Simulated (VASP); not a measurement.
# AlN (a cell with a defect) in VASP: notebook, part 2 of 4

VASP 6.6.1. The steps go on from the part before.

### 3 Single point, HSE06

File POSCAR:

```
AlN
1.0
    9.3414480000      0.0000000000      0.0000000000
    0.0000000000     10.7865750000      0.0000000000
    0.0000000000      0.0000000000      9.9670570000
Al N
47 47
Direct
    0.1672880000      0.0840690000      0.2498890000
    0.1635360000      0.0801700000      0.7479390000
    0.0001050000      0.3340220000      0.2506390000
    0.0001220000      0.3342690000      0.7473230000
    0.5000900000      0.0831900000      0.2491090000
    0.5000890000      0.0803450000      0.7487750000
    0.3360110000      0.3341990000      0.2577230000
    0.3065280000      0.3184090000      0.7500320000
    0.1673340000      0.5828450000      0.2487480000
    0.1654200000      0.5846120000      0.7491600000
    0.0000760000      0.8332720000      0.2486380000
    0.0000720000      0.8318570000      0.7487900000
    0.8328580000      0.0840600000      0.2498750000
    0.8366010000      0.0801570000      0.7479080000
    0.6642380000      0.3341630000      0.2577430000
    0.6938010000      0.3183040000      0.7501070000
    0.5000950000      0.5809610000      0.2576740000
    0.5000300000      0.6130170000      0.7505110000
    0.3335820000      0.8322610000      0.2496910000
    0.3307370000      0.8366230000      0.7479930000
    0.8328340000      0.5828110000      0.2487360000
    0.8347400000      0.5846080000      0.7491550000
    0.6665820000      0.8322450000      0.2496770000
    0.6694170000      0.8365980000      0.7479780000
    0.0000810000      0.1689580000      0.4953960000
    0.0001070000      0.1667840000      0.9998870000
    0.3337490000      0.1673450000      0.4945290000
    0.3342630000      0.1650210000      0.0000780000
    0.1704000000      0.4164850000      0.4942830000
    0.1662030000      0.4176440000      0.0002330000
    0.0000770000      0.6658180000      0.4969480000
    0.0001130000      0.6668860000      0.9997020000
    0.6665150000      0.1674200000      0.4944440000
    0.6659480000      0.1650070000      0.0000840000
    0.5001040000      0.4165380000      0.9993880000
    0.3349610000      0.6659050000      0.4946100000
    0.3318270000      0.6665940000      0.0000550000
    0.1651540000      0.9163840000      0.4967950000
    0.1666750000      0.9165960000      0.9996320000
    0.8297380000      0.4163730000      0.4942530000
    0.8341090000      0.4176740000      0.0001760000
    0.6652190000      0.6658330000      0.4945850000
    0.6684250000      0.6665810000      0.0000310000
    0.5001160000      0.9146230000      0.4962150000
    0.5001110000      0.9157750000      0.9997170000
    0.8350410000      0.9163520000      0.4967770000
    0.8335460000      0.9165860000      0.9996270000
    0.0000870000      0.1670710000      0.1897960000
    0.0000740000      0.1681420000      0.6890620000
    0.3340150000      0.1671100000      0.1884900000
    0.3332720000      0.1615600000      0.6886980000
    0.1677910000      0.4162980000      0.1884270000
    0.1653180000      0.4191640000      0.6885640000
    0.0000910000      0.6664590000      0.1892540000
    0.0000800000      0.6663040000      0.6891680000
    0.6661410000      0.1670470000      0.1884340000
    0.6668770000      0.1615650000      0.6886630000
    0.5001340000      0.4166210000      0.1870570000
    0.3339460000      0.6657730000      0.1882470000
    0.3293050000      0.6689710000      0.6885920000
    0.1669850000      0.9167960000      0.1892700000
    0.1645710000      0.9159820000      0.6889010000
    0.8324500000      0.4162950000      0.1883260000
    0.8349020000      0.4191430000      0.6886190000
    0.6662430000      0.6657570000      0.1882160000
    0.6708020000      0.6689220000      0.6885700000
    0.5000880000      0.9159630000      0.1895270000
    0.5000940000      0.9146890000      0.6891380000
    0.8331850000      0.9167810000      0.1892540000
    0.8355890000      0.9159950000      0.6888940000
    0.1648800000      0.0812730000      0.4401210000
    0.1666830000      0.0836270000      0.9385850000
    0.0001110000      0.3360860000      0.4407040000
    0.0001310000      0.3334360000      0.9379400000
    0.5001070000      0.0809040000      0.4396410000
    0.5000840000      0.0823330000      0.9387440000
    0.3214110000      0.3259850000      0.4405560000
    0.3349440000      0.3335090000      0.9331730000
    0.1662220000      0.5841550000      0.4392060000
    0.1665090000      0.5832420000      0.9389240000
    0.0001010000      0.8319260000      0.4391010000
    0.0001010000      0.8332760000      0.9393650000
    0.8353110000      0.0812070000      0.4400820000
    0.8334990000      0.0836180000      0.9385540000
    0.6786930000      0.3259860000      0.4404700000
    0.6652900000      0.3335420000      0.9331740000
    0.5000500000      0.5973350000      0.4400810000
    0.5000980000      0.5818930000      0.9330970000
    0.3307150000      0.8350880000      0.4399110000
    0.3334240000      0.8329100000      0.9385840000
    0.8339780000      0.5841120000      0.4392230000
    0.8337150000      0.5832720000      0.9388920000
    0.6694680000      0.8350190000      0.4399030000
    0.6667660000      0.8328970000      0.9385680000
```

File INCAR.step1:

```
  PREC = Accurate
  ENCUT = 520
  EDIFF = 1E-5
  ISMEAR = -1
  SIGMA = 0.05
  LREAL = Auto
  LASPH = T
  NELM = 120
  ALGO = Normal
  ISIF = 2
  LWAVE = T
  GGA = PE
  ISYM = -1
  NBANDS = 241
  GGA_COMPAT = F
  KPAR = 1
```

File INCAR.step2:

```
  PREC = Accurate
  ENCUT = 520
  EDIFF = 1E-6
  ISMEAR = -1
  SIGMA = 0.05
  LREAL = Auto
  LASPH = T
  NELM = 120
  ALGO = Normal
  ISIF = 2
  LWAVE = F
  LCHARG = T
  GGA = PE
  LHFCALC = T
  HFSCREEN = 0.2079
  PRECFOCK = Fast
  LELF = T
  LVHAR = T
  ISTART = 1
  ISYM = -1
  NBANDS = 241
  GGA_COMPAT = F
  KPAR = 1
```

File KPOINTS:

```
explicit points
1
Reciprocal
  0.25000000   0.25000000   0.25000000 1
```

Potentials or basis: VASP PAW PBE potentials, release 64 (Al, N).

Command:

```sh
cat potpaw_PBE.64/Al/POTCAR potpaw_PBE.64/N/POTCAR > POTCAR
cp INCAR.step1 INCAR
mpirun -np 4 vasp_std > vasp.out
cp INCAR.step2 INCAR
mpirun -np 4 vasp_std > vasp.out
```

Run time: 8.2 min. Hardware: 4 MPI ranks of Intel Xeon 6975P-C (Granite Rapids), shared host; peak memory 0.81 GiB.

Results (log left out):

```yaml
Free_energy: -811.9364 eV
Pressure: -0.9 GPa
Largest_force: 0.448 eV/Å
Band_gap_on_the_k_mesh: 1.20 eV
```

Forces on the atoms (eV/Å):
```
Al   0.009  0.012  0.028
Al  -0.020 -0.043 -0.011
Al   0.001  0.006  0.041
Al   0.002 -0.015 -0.008
Al  -0.003  0.015  0.029
Al  -0.001 -0.040 -0.004
Al  -0.012 -0.012  0.136
Al  -0.384 -0.215  0.085
Al   0.013 -0.009  0.029
Al  -0.036  0.026 -0.010
Al   0.002 -0.001  0.018
Al   0.000  0.009 -0.011
Al  -0.006  0.009  0.026
Al   0.022 -0.043 -0.011
Al   0.009 -0.010  0.122
Al   0.381 -0.210  0.087
Al  -0.001  0.006  0.101
Al   0.002  0.418  0.094
Al  -0.003  0.001  0.021
Al  -0.022  0.029 -0.008
Al  -0.011 -0.007  0.028
Al   0.036  0.026 -0.012
Al   0.004  0.001  0.021
Al   0.022  0.030 -0.008
Al   0.003  0.005 -0.032
Al   0.000 -0.010  0.036
Al  -0.025  0.118 -0.099
Al  -0.002 -0.051  0.068
Al   0.062 -0.093 -0.112
Al  -0.035  0.023  0.071
Al   0.002 -0.011 -0.025
Al   0.001  0.011  0.032
Al   0.019  0.104 -0.093
Al   0.002 -0.051  0.064
Al   0.001  0.000  0.125
Al   0.080 -0.035 -0.091
Al  -0.045  0.024  0.064
Al   0.013  0.012 -0.027
Al  -0.005 -0.004  0.030
Al  -0.051 -0.085 -0.109
Al   0.032  0.023  0.069
Al  -0.082 -0.034 -0.090
Al   0.042  0.023  0.064
Al  -0.001  0.027 -0.026
Al  -0.001 -0.003  0.032
Al  -0.014  0.010 -0.026
Al   0.004 -0.004  0.030
N   -0.001 -0.005 -0.038
N   -0.001  0.010  0.047
N    0.007 -0.040 -0.067
N    0.034  0.177  0.084
N   -0.026  0.033 -0.073
N    0.141 -0.062  0.098
N   -0.001  0.008 -0.042
N   -0.001 -0.005  0.040
N   -0.004 -0.032 -0.059
N   -0.031  0.178  0.082
N    0.000  0.004 -0.073
N   -0.031  0.017 -0.058
N    0.137 -0.105  0.080
N   -0.006 -0.005 -0.035
N    0.022  0.013  0.042
N    0.022  0.029 -0.064
N   -0.141 -0.063  0.093
N    0.032  0.017 -0.056
N   -0.136 -0.106  0.082
N    0.000 -0.004 -0.035
N    0.000  0.000  0.037
N    0.005 -0.004 -0.034
N   -0.022  0.011  0.040
N   -0.007 -0.044 -0.008
N    0.008  0.012 -0.022
N   -0.007 -0.009 -0.002
N    0.000  0.004 -0.033
N    0.002 -0.027 -0.007
N    0.001  0.019 -0.026
N   -0.128 -0.074 -0.024
N    0.048  0.027 -0.171
N   -0.013  0.018 -0.002
N    0.021 -0.012 -0.025
N   -0.001  0.011 -0.004
N    0.000 -0.007 -0.009
N    0.004 -0.035 -0.007
N   -0.009  0.012 -0.022
N    0.135 -0.072 -0.024
N   -0.051  0.025 -0.169
N    0.003  0.160 -0.025
N    0.000 -0.055 -0.167
N   -0.004  0.009 -0.007
N    0.008 -0.010 -0.021
N    0.009  0.016 -0.003
N   -0.021 -0.014 -0.024
N    0.005  0.011 -0.007
N   -0.007 -0.010 -0.020
```

Stress tensor (GPa, compression positive):
```
-0.29  0.02 -0.01
 0.02 -0.07 -0.02
-0.01 -0.02 -2.33
```

Levels at points of the mesh, in eV from the valence-band top:
```tsv
k point	band 185	band 186	band 187	band 188	band 189	band 190	band 191	band 192
(0.25, 0.25, 0.25)	-1.54	-1.01	-0.20	0.00	1.20	4.27	4.35	4.67
```

Caveat: the PAW data sets were made with another functional, which shifts forces and pressure a little.

(Continued in part 3 of 4.)
